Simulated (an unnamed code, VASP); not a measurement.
**One calculation of SiGe3, two programs**

POSCAR

```
SiGe3
1.0
    1.9838896617      1.1453992303      6.4671925848
   -1.9838896617      1.1453992303      6.4671925848
    0.0000000000     -2.2907984605      6.4671925848
Si Ge
1 3
Direct
    1.0000856422      0.0000856422      0.0000856422
    0.5000462097      0.5000462097      0.5000462097
    0.3734068851      0.3734068851      0.3734068851
    0.8764612631      0.8764612631      0.8764612631
```

File INCAR.step1:

```
PREC = Accurate
ENCUT = 520
EDIFF = 1E-5
ISMEAR = 0
SIGMA = 0.01
LREAL = False
LASPH = True
NELM = 80
ALGO = Normal
ISIF = 2
LWAVE = True
LCHARG = False
NBANDS = 31
GGA = PE
KPAR = 2
```

Contents of INCAR.step2:

```
PREC = Accurate
ENCUT = 520
EDIFF = 1E-6
ISMEAR = 0
SIGMA = 0.01
LREAL = False
LASPH = True
NELM = 80
ALGO = Normal
ISIF = 2
LWAVE = False
LCHARG = False
GGA = PE
LHFCALC = True
HFSCREEN = 0.2079
PRECFOCK = Normal
NBANDS = 31
ISTART = 1
KPAR = 2
```

KPOINTS

```
Automatic mesh
0
Gamma
  4 4 4
```

Input for the unnamed code:

```yaml
crystal:
  lattice:
    - [1.9838896617, 1.1453992303, 6.4671925848]
    - [-1.9838896617, 1.1453992303, 6.4671925848]
    - [0.0, -2.2907984605, 6.4671925848]
  atoms:
    - { symbol: Si, position: [1.0000856422, 8.56422e-05, 8.56422e-05] }
    - { symbol: Ge, position: [0.5000462097, 0.5000462097, 0.5000462097] }
    - { symbol: Ge, position: [0.3734068851, 0.3734068851, 0.3734068851] }
    - { symbol: Ge, position: [0.8764612631, 0.8764612631, 0.8764612631] }
kpoints:
  mp_grid: { grid: [4, 4, 4] }
  band_path:
    path:
      - [0.0, 0.0, 0.0]
      - [-0.5, -0.5, -0.5]
      - [-0.5, -0.1875784431, -0.8124215569]
      - [-0.1875784431, 0.1875784431, -0.5]
      - [0.0, 0.0, -0.5]
      - [0.0, 0.3437892215, -0.3437892215]
      - [-0.3437892215, 0.0, -0.6562107785]
      - [-0.5, 0.0, -0.5]
      - [0.0, 0.5, 0.5]
    npoints: 1
hamiltonian:
  xc: hse06
scf:
  occupations: { method: fixed }
  n_extra_bands: 5
output:
  forces: true
  stress: true
  eigenvalues: true
```

Alike in both runs: task single point; functional HSE06; k mesh 4 × 4 × 4; no spin polarisation.

```csv
,VASP,unnamed code
version,VASP 6.6.1,unnamed code
potentials or method,"VASP PAW PBE potentials, release 64 (Si, Ge_d)","plane waves, PAW"
plane-wave cutoff (eV),520,420
occupations,"gaussian, width 0.01 eV",fixed
valence electrons in the cell,46,46
```

|  | VASP | unnamed code | unnamed code less VASP |
| --- | --- | --- | --- |
| gap on the k mesh at the Fermi level (eV) | 1.01 | 1.00 | -0.008 |
| pressure (GPa) | 0.4 | 0.5 | +0.09 |
| traceless stress, the component that is largest in VASP (GPa) | -0.74 | -0.76 | -0.011 |
| rms of the force components (eV/Å) | 0.009 | 0.005 | -0.0036 |

Atom by atom the forces differ by 0.004 eV/Å (rms over components). The unnamed code's warnings: stress exchange threshold loose, stress scf threshold loose.

The k mesh is coarse, so the values compare programs but aren't converged.

Run times:

|  | unnamed code | VASP |
| --- | --- | --- |
| wall time | 113 s | not given |
| run on | 4 threads | 2 cores (one MPI rank each) |
| processor | Arm Neoverse N1 | Intel Xeon Platinum 8259CL (Skylake/Cascade Lake) |
| launch command | `dft run input.yaml --threads 4 --pin off --max-ram 3686MiB --backend cpu --events-out ev --progress --plain --runs-dir out` | `mpirun -np 2 vasp_std > vasp.out` |

Each run was timed once on a host shared with other jobs, which can slow it. A time includes anything else that the run computed. The unnamed code was a development build. These times show the scale of the cost.
